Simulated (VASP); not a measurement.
# Ni (Im-3m) in VASP: further runs

The runs below take Ni through single point, with r2SCAN.

Program: VASP 6.6.1. These are calculated values, not measurements. Logs are shortened: lines on timing, memory, paths and dates and some standing lists are left out, and cuts for length are marked.

**1. The cell of the first run**

It takes space group Im-3m (No. 229, cubic). The conventional cell has a = 2.756 Å, b = 2.756 Å, c = 2.756 Å, α = 90.00°, β = 90.00°, γ = 90.00°. Within 3.2 Å of Ni (site symmetry m-3m) lie 14 Ni at 2.39 to 2.76 Å.

**2. Single point, r2SCAN**

POSCAR reads:

```
Ni
1.0
   -1.3779765464      1.3779765464      1.3779765464
    1.3779765464     -1.3779765464      1.3779765464
    1.3779765464      1.3779765464     -1.3779765464
Ni
1
Direct
    0.0000000000      0.0000000000      0.0000000000
```

INCAR.step1 reads:

```
SYSTEM = Ni
  PREC = Accurate
  ENCUT = 520
  ISMEAR = -1
  SIGMA = 0.1
  LREAL = .False.
  LASPH = .True.
  NELM = 80
  NBANDS = 11
  GGA = PE
  ALGO = Normal
  EDIFF = 1E-4
  LWAVE = .True.
  LCHARG = .False.
```

INCAR.step2 reads:

```
SYSTEM = Ni
  PREC = Accurate
  ENCUT = 520
  EDIFF = 1E-6
  ISMEAR = -1
  SIGMA = 0.1
  LREAL = .False.
  LASPH = .True.
  NELM = 80
  ALGO = Normal
  ISIF = 2
  LWAVE = .False.
  LCHARG = .False.
  METAGGA = R2SCAN
  LMIXTAU = .True.
  NBANDS = 11
  ISTART = 1
```

KPOINTS reads:

```
regular mesh
0
Gamma
  8 8 8
  0 0 0
```

Potentials or basis: VASP PAW PBE potentials, release 64 (Ni).

On the command line:

```bash
cat potpaw_PBE.64/Ni/POTCAR > POTCAR
cp INCAR.step1 INCAR
mpirun -np 1 vasp_std > vasp.out
cp INCAR.step2 INCAR
mpirun -np 1 vasp_std > vasp.out
```

OUTCAR:

```text
SYSTEM = Ni
   PREC = Accurate
   ENCUT = 520
   EDIFF = 1E-6
   ISMEAR = -1
   LREAL = .False.
   LASPH = .True.
   NELM = 80
   ISIF = 2
   METAGGA = R2SCAN
   ISTART = 1

 ion  position               nearest neighbor table
   1  0.000  0.000  0.000-

  LATTYP: Found a body centered cubic cell.
 ALAT       =     2.7559530928

  Lattice vectors:

 A1 = (  -1.3779765464,   1.3779765464,   1.3779765464)
 A2 = (   1.3779765464,  -1.3779765464,   1.3779765464)
 A3 = (   1.3779765464,   1.3779765464,  -1.3779765464)

Analysis of symmetry for initial positions (statically):
=====================================================================
 Subroutine PRICEL returns:
 Original cell was already a primitive cell.

 Routine SETGRP: Setting up the symmetry group for a
 body centered cubic supercell.

 Subroutine GETGRP returns: Found 48 space group operations
 (whereof 48 operations were pure point group operations)
 out of a pool of 48 trial point group operations.

The static configuration has the point symmetry O_h .

Analysis of symmetry for dynamics (positions and initial velocities):
=====================================================================
 Subroutine PRICEL returns:
 Original cell was already a primitive cell.

 Routine SETGRP: Setting up the symmetry group for a
 body centered cubic supercell.

 Subroutine GETGRP returns: Found 48 space group operations
 (whereof 48 operations were pure point group operations)
 out of a pool of 48 trial point group operations.

The dynamic configuration has the point symmetry O_h .

 Subroutine INISYM returns: Found 48 space group operations
 (whereof 48 operations are pure point group operations),
 and found     1 'primitive' translations

----------------------------------------------------------------------------------------

                                     Primitive cell

  volume of cell :      10.4661

  direct lattice vectors                    reciprocal lattice vectors
    -1.377976546  1.377976546  1.377976546     0.000000000  0.362850878  0.362850878
     1.377976546 -1.377976546  1.377976546     0.362850878  0.000000000  0.362850878
     1.377976546  1.377976546 -1.377976546     0.362850878  0.362850878  0.000000000

  length of vectors
     2.386725390  2.386725390  2.386725390     0.513148633  0.513148633  0.513148633

  position of ions in fractional coordinates (direct lattice)
     0.000000000  0.000000000  0.000000000
[... 81 lines left out ...]
   NFREE  =      0    steps in history (QN), initial steepest desc. (CG)
   ISIF   =      2    stress and relaxation
   ISYM   =      2    0-nonsym 1-usesym 2-fastsym
   POTIM  = 0.5000    time-step for ionic-motion
   TEBEG  =    0.0;   TEEND  =   0.0 temperature during run
   PSTRESS=    0.0 pullay stress
   NELECT =      10.0000    total number of electrons
   NUPDOWN=      -1.0000    fix difference up-down
   EMIN   =  10.00;   EMAX   =-10.00  energy-range for DOS
   EFERMI =   0.00;   METHOD = LEGACY
   ISMEAR =    -1;   SIGMA  =   0.10  broadening in eV -4-tet -1-fermi 0-gaus
   EFERMI_NEDOS =   21; number of points for ismear=-14 and -15
   IALGO  =     38    algorithm
   IMIX   =      4    mixing-type and parameters
     AMIX     =   0.40;   BMIX     =  1.00
     AMIX_MAG =   1.60;   BMIX_MAG =  1.00
  volume/ion in A,a.u.               =      10.47        70.63
  Fermi-wavevector in a.u.,A,eV,Ry     =   1.612426  3.047042 35.374007  2.599916
  Thomas-Fermi vector in A             =   2.707658
   LORBIT       =      0    0 simple, 1 ext, 2 COOP (PROOUT), +10 PAW based schemes
   METAGGA = R2SCAN    functional components
   LHFCALC =     F    Hartree Fock is set to
   AEXX    =    0.0000 exact exchange contribution
   IVDW    =     0    specifies the selected vdW correction
   LEPSILON=     F    determine dielectric tensor
   LRPA    =     F    only Hartree local field effects (RPA)
 non-spin polarized calculation
  energy-cutoff  :      520.00
  volume of cell :       10.47
 maximum number of plane-waves:       321
 NGX is ok and might be reduce to    18

 number of electron      10.0000010 magnetization

 Free energy of the ion-electron system (eV)
  ---------------------------------------------------
  ext. energy  EPLUGINS =         0.00000000
  ---------------------------------------------------
  free energy    TOTEN  =       -11.79304266 eV

  energy without entropy =      -11.72734190  energy(sigma->0) =      -11.76019228

 E-fermi :   9.5545     XC(G=0): -14.6097

 val. band max:        9.5412760171   @ k =  -0.3750   0.5000   0.1250
 cond. band min:       9.5694112201   @ k =   0.3750   0.0000   0.0000
 fundamental gap:      0.0281352030
 Fermi energy:         9.5544736316

 k-point     1 :       0.0000    0.0000    0.0000
  band No.  band energies     occupation
      1       0.1032      2.00000
      2       7.5201      2.00000
      3       7.5201      2.00000
      4       7.5201      2.00000
      5       8.8550      1.99817
      6       8.8550      1.99817
      7      37.5390      0.00000
      8      37.5390      0.00000
      9      37.5390      0.00000
     10      42.8511      0.00000
     11      42.8511      0.00000
[... 309 lines left out ...]
 k-point    24 :      -0.3750    0.3750    0.2500
  band No.  band energies     occupation
      1       5.5325      2.00000
      2       6.3368      2.00000
      3       7.9236      2.00000
      4       8.3432      1.99999
      5       9.4051      1.63313
      6      11.8455      0.00000
      7      21.9162      0.00000
      8      25.2192      0.00000
      9      28.3236      0.00000
     10      32.2068      0.00000
     11      42.6627      0.00000

 [... further k-points ...]

------------------------ aborting loop because EDIFF is reached ----------------------------------------

  FORCE on cell =-STRESS in cart. coord.  units (eV):
  Direction    XX          YY          ZZ          XY          YZ          ZX
  --------------------------------------------------------------------------------------
  -------------------------------------------------------------------------------------
  Total        0.0743498      0.0743498      0.0743498      0.0000000      0.0000000     -0.0000000
  in kB       11.3816443     11.3816443     11.3816443      0.0000000      0.0000000     -0.0000000
  external PRESSURE =      11.3816443 kB  Pullay stress =       0.0000000 kB

 VOLUME and BASIS-vectors are now :
 -----------------------------------------------------------------------------
  energy-cutoff  :      520.00
  volume of cell :       10.47
      direct lattice vectors                 reciprocal lattice vectors
    -1.377976546  1.377976546  1.377976546     0.000000000  0.362850878  0.362850878
     1.377976546 -1.377976546  1.377976546     0.362850878  0.000000000  0.362850878
     1.377976546  1.377976546 -1.377976546     0.362850878  0.362850878  0.000000000

 POSITION                                       TOTAL-FORCE (eV/Angst)
 -----------------------------------------------------------------------------------
      0.00000      0.00000      0.00000         0.000000     -0.000000     -0.000000
 -----------------------------------------------------------------------------------
    total drift:                                0.000000     -0.000000      0.000000

  FREE ENERGIE OF THE ION-ELECTRON SYSTEM (eV)
  ---------------------------------------------------
  free  energy   TOTEN  =       -11.7930426588 eV

  energy  without entropy=      -11.7273419030  energy(sigma->0) =      -11.76019228
```

OSZICAR.step1:

```text
N       E                     dE             d eps       ncg     rms          rms(c)
DAV:   1     0.279778293398E+02    0.27978E+02   -0.49110E+03   662   0.126E+03
DAV:   2    -0.537430063943E+01   -0.33352E+02   -0.31744E+02   653   0.170E+02
DAV:   3    -0.635199336294E+01   -0.97769E+00   -0.96946E+00   726   0.330E+01
DAV:   4    -0.636006843430E+01   -0.80751E-02   -0.80717E-02   715   0.274E+00
DAV:   5    -0.636026134424E+01   -0.19291E-03   -0.19291E-03   754   0.402E-01    0.988E+00
DAV:   6    -0.564914973503E+01    0.71111E+00   -0.12577E+01   746   0.507E+01    0.526E+00
DAV:   7    -0.538684790009E+01    0.26230E+00   -0.19818E+00   755   0.191E+01    0.192E+00
DAV:   8    -0.537005738296E+01    0.16791E-01   -0.22420E-02   892   0.145E+00    0.478E-01
DAV:   9    -0.536875700326E+01    0.13004E-02   -0.87939E-04   883   0.232E-01    0.600E-02
DAV:  10    -0.536877639135E+01   -0.19388E-04   -0.70848E-05   364   0.745E-02
   1 F= -.53687764E+01 E0= -.53325971E+01  d E =-.723586E-01
```

It took 15 s on 1 thread of AMD EPYC 7R43 (Zen 3), shared host; peak memory 0.09 GiB.

What came out:

* Free energy: -11.7930 eV
* Pressure: 1.1 GPa
* Band gap on the k mesh: zero (band 5 reaches 9.95 eV, above the bottom of band 6 at 8.86 eV)

Caveat: the k points lie up to 0.40 Å⁻¹ apart; the PAW data sets were made with another functional, which shifts forces and pressure a little; the run has no spin polarisation. Spin polarisation is off, so any magnetic state and its effect on volume and gap are missing.

**3. Single point, r2SCAN, collinear spin, ferromagnetic start**

This run uses another cell than the first one: it holds 2 atoms, not 1.

POSCAR reads:

```
Ni
1.0
    2.7536632525      0.0000000000      0.0000000000
    0.0000000000      2.7536632525      0.0000000000
    0.0000000000      0.0000000000      2.7536632525
Ni
2
Direct
    0.0000000000      0.0000000000      0.0000000000
    0.5000000000      0.5000000000      0.5000000000
```

INCAR.step1 reads:

```
PREC = Accurate
ENCUT = 520
ISMEAR = -1
SIGMA = 0.1
LREAL = F
LASPH = T
NELM = 150
ISPIN = 2
MAGMOM = -0.687 -0.687
LMAXMIX = 4
NBANDS = 21
GGA = PE
ALGO = Normal
EDIFF = 1E-4
LWAVE = T
LCHARG = F
```

INCAR.step2 reads:

```
PREC = Accurate
ENCUT = 520
EDIFF = 1E-7
ISMEAR = -1
SIGMA = 0.1
LREAL = F
LASPH = T
NELM = 150
ALGO = Normal
ISIF = 2
LWAVE = F
LCHARG = F
ISPIN = 2
MAGMOM = -0.687 -0.687
LORBIT = 11
LMAXMIX = 4
METAGGA = R2SCAN
LMIXTAU = T
NBANDS = 21
ISTART = 1
```

KPOINTS reads:

```
regular mesh
0
Gamma
  6 6 6
```

Potentials or basis: VASP PAW PBE potentials, release 64 (Ni).

On the command line:

```bash
cat potpaw_PBE.64/Ni/POTCAR > POTCAR
cp INCAR.step1 INCAR
mpirun -np 1 vasp_std > vasp.out
cp INCAR.step2 INCAR
mpirun -np 1 vasp_std > vasp.out
```

It took 48 s on 1 thread of Intel Xeon Platinum 8488C (Sapphire Rapids), shared host; peak memory 0.14 GiB.

The run converged. Its results:

```
Free energy                                           : -23.6146 eV
Pressure                                              : 1.1 GPa
Band gap on the k mesh                                : zero (filled and empty bands overlap)
Net moment                                            : 0.00 μB per cell
Valence electrons inside the program's atomic spheres : Ni 9.43
```

Levels at points of the mesh, in eV from the Fermi level:
Spin up:
```tsv
k point	band 6	band 7	band 8	band 9	band 10	band 11	band 12	band 13	band 14	band 15
(0.00, 0.00, 0.00)	-2.06	-0.71	-0.71	0.18	0.18	0.18	10.60	10.60	10.60	16.55
(0.50, 0.00, 0.00)	-1.67	-1.67	-1.67	-0.95	-0.95	0.35	0.35	18.18	18.18	18.18
(0.50, 0.50, 0.00)	-0.72	-0.53	-0.53	0.22	0.22	0.42	0.42	7.31	7.31	20.33
(0.50, 0.50, 0.50)	-3.11	-0.50	-0.50	-0.50	-0.50	8.88	8.88	8.88	8.88	8.88
```
Spin down:
```tsv
k point	band 6	band 7	band 8	band 9	band 10	band 11	band 12	band 13	band 14	band 15
(0.00, 0.00, 0.00)	-2.06	-0.71	-0.71	0.18	0.18	0.18	10.60	10.60	10.60	16.55
(0.50, 0.00, 0.00)	-1.67	-1.67	-1.67	-0.95	-0.95	0.35	0.35	18.18	18.18	18.18
(0.50, 0.50, 0.00)	-0.72	-0.53	-0.53	0.22	0.22	0.42	0.42	7.31	7.31	20.33
(0.50, 0.50, 0.50)	-3.11	-0.50	-0.50	-0.50	-0.50	8.88	8.88	8.88	8.88	8.88
```

Caveat: the k points lie up to 0.38 Å⁻¹ apart; the PAW data sets were made with another functional, which shifts forces and pressure a little.

**4. Single point, r2SCAN, collinear spin, ferromagnetic start (volume scaled by 0.88)**

POSCAR reads:

```
Ni
1.0
   -1.3247681766      1.3247681766      1.3247681766
    1.3247681766     -1.3247681766      1.3247681766
    1.3247681766      1.3247681766     -1.3247681766
Ni
1
Direct
    0.0000000000      0.0000000000      0.0000000000
```

INCAR.step1 reads:

```
  PREC = Accurate
  ENCUT = 520
  ISMEAR = -1
  SIGMA = 0.05
  LREAL = False
  LASPH = True
  NELM = 150
  ISPIN = 2
  MAGMOM = 0.685
  LMAXMIX = 4
  NBANDS = 15
  GGA = PE
  ALGO = Normal
  EDIFF = 1E-4
  LWAVE = True
  LCHARG = False
```

INCAR.step2 reads:

```
  PREC = Accurate
  ENCUT = 520
  EDIFF = 1E-6
  ISMEAR = -1
  SIGMA = 0.05
  LREAL = False
  LASPH = True
  NELM = 150
  ALGO = Normal
  ISIF = 2
  LWAVE = False
  LCHARG = False
  ISPIN = 2
  MAGMOM = 0.685
  LORBIT = 11
  LMAXMIX = 4
  METAGGA = R2SCAN
  LMIXTAU = True
  NBANDS = 15
  ISTART = 1
```

KPOINTS reads:

```
Automatic mesh
0
Gamma
  18 18 18
```

On the command line:

```bash
cat potpaw_PBE.64/Ni/POTCAR > POTCAR
cp INCAR.step1 INCAR
mpirun -np 1 vasp_std > vasp.out
cp INCAR.step2 INCAR
mpirun -np 1 vasp_std > vasp.out
```

It took 3.4 min on 1 thread of Intel Xeon Platinum 8259CL at 2.50GHz (Skylake/Cascade Lake), shared host; peak memory 0.16 GiB.

It converged, with:

- Free energy: -11.6715 eV
- Pressure: 35.0 GPa
- Band gap on the k mesh: zero (filled and empty bands overlap)
- Net moment: 0.00 μB per cell
- Valence electrons inside the program's atomic spheres: Ni 9.68

Levels at points of the mesh, in eV from the Fermi level:
Spin up:
| k point | band 1 | band 2 | band 3 | band 4 | band 5 | band 6 | band 7 | band 8 | band 9 | band 10 |
| --- | --- | --- | --- | --- | --- | --- | --- | --- | --- | --- |
| (0.00, 0.00, 0.00) | -10.33 | -2.41 | -2.41 | -2.41 | -0.82 | -0.82 | 29.29 | 29.29 | 29.29 | 35.52 |
| (0.50, 0.00, 0.00) | -5.53 | -3.65 | -0.83 | -0.61 | 0.11 | 0.53 | 8.33 | 21.47 | 23.75 | 27.20 |
| (0.50, 0.50, 0.50) | -5.23 | -5.23 | 0.24 | 0.24 | 0.24 | 11.46 | 11.46 | 11.46 | 17.82 | 17.82 |
Spin down:
```csv
k point,band 3,band 4,band 5,band 6,band 7,band 8
"(0.00, 0.00, 0.00)",-2.41,-2.41,-0.83,-0.83,29.29,29.29
"(0.50, 0.00, 0.00)",-0.83,-0.61,0.11,0.53,8.33,21.47
"(0.50, 0.50, 0.50)",0.24,0.24,0.24,11.46,11.46,11.46
```

Caveat: the PAW data sets were made with another functional, which shifts forces and pressure a little.

**5. Single point, r2SCAN, collinear spin, ferromagnetic start (volume scaled by 0.92)**

POSCAR reads:

```
Ni
1.0
   -1.3445437515      1.3445437515      1.3445437515
    1.3445437515     -1.3445437515      1.3445437515
    1.3445437515      1.3445437515     -1.3445437515
Ni
1
Direct
    0.0000000000      0.0000000000      0.0000000000
```

INCAR.step1 reads:

```
PREC     = Accurate       # precision mode
ENCUT    = 520            # plane-wave cutoff, eV
ISMEAR   = -1             # smearing method
SIGMA    = 0.05           # smearing width, eV
LREAL    = False          # projectors in reciprocal space
LASPH    = True           # aspherical terms in the spheres
NELM     = 150            # most SCF steps
ISPIN    = 2              # spin polarisation
MAGMOM   = 0.685          # initial moments
LMAXMIX  = 4              # l up to which the mixer works
NBANDS   = 15             # bands
GGA      = PE             # functional
ALGO     = Normal         # electronic algorithm
EDIFF    = 1E-4           # SCF threshold, eV
LWAVE    = True           # write WAVECAR
LCHARG   = False          # write CHGCAR
```

INCAR.step2 reads:

```
PREC     = Accurate       # precision mode
ENCUT    = 520            # plane-wave cutoff, eV
EDIFF    = 1E-6           # SCF threshold, eV
ISMEAR   = -1             # smearing method
SIGMA    = 0.05           # smearing width, eV
LREAL    = False          # projectors in reciprocal space
LASPH    = True           # aspherical terms in the spheres
NELM     = 150            # most SCF steps
ALGO     = Normal         # electronic algorithm
ISIF     = 2              # what is computed and relaxed
LWAVE    = False          # write WAVECAR
LCHARG   = False          # write CHGCAR
ISPIN    = 2              # spin polarisation
MAGMOM   = 0.685          # initial moments
LORBIT   = 11             # projections on sites
LMAXMIX  = 4              # l up to which the mixer works
METAGGA  = R2SCAN         # meta-GGA
LMIXTAU  = True         
NBANDS   = 15             # bands
ISTART   = 1
```

KPOINTS is that of step 4.

On the command line:

```bash
cat potpaw_PBE.64/Ni/POTCAR > POTCAR
cp INCAR.step1 INCAR
mpirun -np 1 vasp_std > vasp.out
cp INCAR.step2 INCAR
mpirun -np 1 vasp_std > vasp.out
```

It took 3 min on 1 thread of Intel Xeon Platinum 8259CL at 2.50GHz (Skylake/Cascade Lake), shared host; peak memory 0.16 GiB.

The run converged. Its results:

| Property | Result |
| --- | --- |
| Free energy | -11.7796 eV |
| Pressure | 22.7 GPa |
| Net moment | 0.59 μB per cell |
| Site moments | Ni +0.59 μB |
| Valence electrons inside the program's atomic spheres | Ni 9.57 |

Levels at points of the mesh, in eV from the Fermi level:
Spin up:
```tsv
k point	band 1	band 2	band 3	band 4	band 5	band 6	band 7	band 8	band 9	band 10
(0.00, 0.00, 0.00)	-10.03	-2.92	-2.92	-2.92	-1.18	-1.18	28.70	28.70	28.70	34.56
(0.50, 0.00, 0.00)	-5.58	-4.02	-1.28	-0.98	-0.25	0.12	7.56	20.95	22.76	26.23
(0.50, 0.50, 0.50)	-5.18	-5.18	-0.51	-0.51	-0.51	11.00	11.00	11.00	17.16	17.16
```
Spin down:
| k point | band 2 | band 3 | band 4 | band 5 | band 6 | band 7 | band 8 | band 9 |
| --- | --- | --- | --- | --- | --- | --- | --- | --- |
| (0.00, 0.00, 0.00) | -1.83 | -1.83 | -1.83 | -0.61 | -0.61 | 28.68 | 28.68 | 28.68 |
| (0.50, 0.00, 0.00) | -3.05 | -0.52 | -0.39 | -0.05 | 1.01 | 8.08 | 20.90 | 22.99 |
| (0.50, 0.50, 0.50) | -4.86 | 0.73 | 0.73 | 0.73 | 11.03 | 11.03 | 11.03 | 17.24 |

Caveat: the PAW data sets were made with another functional, which shifts forces and pressure a little.

**6. Summary**

```csv
spin,cell,k mesh,smearing,gap on the mesh (eV),pressure (GPa),moment (μB)
off,"a = 2.387 Å, angles 109.5°, 1 atom",8 × 8 × 8,fermi-dirac 0.1 eV,none,1.1,-
"collinear, ferromagnetic start","a = 2.754 Å, 2 atoms",6 × 6 × 6,fermi-dirac 0.1 eV,none,1.1,0.00
"collinear, ferromagnetic start","a = 2.295 Å, angles 109.5°, 1 atom",18 × 18 × 18,fermi-dirac 0.05 eV,none,35.0,0.00
"collinear, ferromagnetic start","a = 2.329 Å, angles 109.5°, 1 atom",18 × 18 × 18,fermi-dirac 0.05 eV,none,22.7,0.59
```

Alike in all rows: task single point; level r2SCAN; potentials or basis VASP PAW PBE potentials, release 64 (Ni); cutoff (eV) 520.

Caveats: some runs use coarse meshes; the PAW data sets were made with another functional, which shifts forces and pressure a little.

Absolute energies hang on the potentials; compare differences alone.
